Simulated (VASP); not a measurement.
Runs of VASP 6.6.1 on C. The structure is that of space group Fd-3m (No. 227), or close to it. The cells are those of the table. 

| task | cell | gap on the mesh (eV) | pressure (GPa) | largest force (eV/Å) |
| --- | --- | --- | --- | --- |
| electric field gradients | a = 2.535 Å, angles 59.3°, 2 atoms | 4.12 | 2.6 | 0.04 |
| single point | a = 2.510 Å, angles 60.7°, 2 atoms | 4.12 | 2.6 | 0.07 |
| single point | a = 2.497 Å, angles 61.3°, 2 atoms | 4.10 | 3.1 | 0.17 |
| single point | a = 2.535 Å, angles 59.3°, 2 atoms | 4.12 | 2.6 | 0.04 |
| electric field gradients | a = 2.548 Å, angles 58.7°, 2 atoms | (a) | 3.1 | 0.06 |

Alike in all rows: level PBE; potentials or basis VASP PAW PBE potentials, release 64 (C); no spin polarisation; k mesh 20 × 20 × 20; cutoff (eV) 520; smearing fermi-dirac 0.08 eV.

Problem. Fill in the values left out.

Solution. (a) 4.09.

Caveats: the cell stands under pressure (at least some runs).

A k mesh can miss the band edges.

Time and hardware: 5 timed runs behind this (inputs of 2 atoms) needed 51 to 72 s of wall time each (median 60 s), on one MPI rank of Intel Xeon Platinum 8488C (Sapphire Rapids). Launch command: `mpirun -np 1 vasp_std > vasp.out`. The hosts were shared with other jobs, which can slow a run.
